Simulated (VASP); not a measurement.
A run of VASP 6.6.1:

Contents of INCAR:

```
PREC     = Accurate       # precision mode
ENCUT    = 520            # plane-wave cutoff, eV
EDIFF    = 1E-6           # SCF threshold, eV
ISMEAR   = -1             # smearing method
SIGMA    = 0.15           # smearing width, eV
LREAL    = False          # projectors in reciprocal space
LASPH    = True           # aspherical terms in the spheres
NELM     = 150            # most SCF steps
ALGO     = Normal         # electronic algorithm
ISIF     = 2              # what is computed and relaxed
LWAVE    = False          # write WAVECAR
LCHARG   = True           # write CHGCAR
ISPIN    = 2              # spin polarisation
MAGMOM   = 3 3            # initial moments
LORBIT   = 11             # projections on sites
LMAXMIX  = 4              # l up to which the mixer works
GGA      = PE             # functional
LELF     = True           # ELF
LVHAR    = True         
NBANDS   = 19             # bands
```

The input KPOINTS:

```
regular mesh
0
Gamma
  13 13 13
```

The input POSCAR:

```
Fe
1.0
    0.0000000000      2.4361501089      2.4361501089
    2.4361501089      0.0000000000      2.4361501089
    2.4361501089      2.4361501089      0.0000000000
Fe
2
Direct
    0.0000000000      0.0000000000      0.0000000000
    0.2500000000      0.2500000000      0.2500000000
```

Potentials or basis: VASP PAW PBE potentials, release 64 (Fe).

Command:

```bash
$ cat potpaw_PBE.64/Fe/POTCAR > POTCAR
$ mpirun -np 1 vasp_std > vasp.out
```

Hardware: 1 thread of Intel(R) Xeon(R) 6975P-C (Granite Rapids) (shared host).

Estimate the wall time of this run.

It took 50 s on 1 thread of Intel(R) Xeon(R) 6975P-C (Granite Rapids) (shared host), peak memory 0.21 GiB. Counts: scf iterations 14, k points 84.
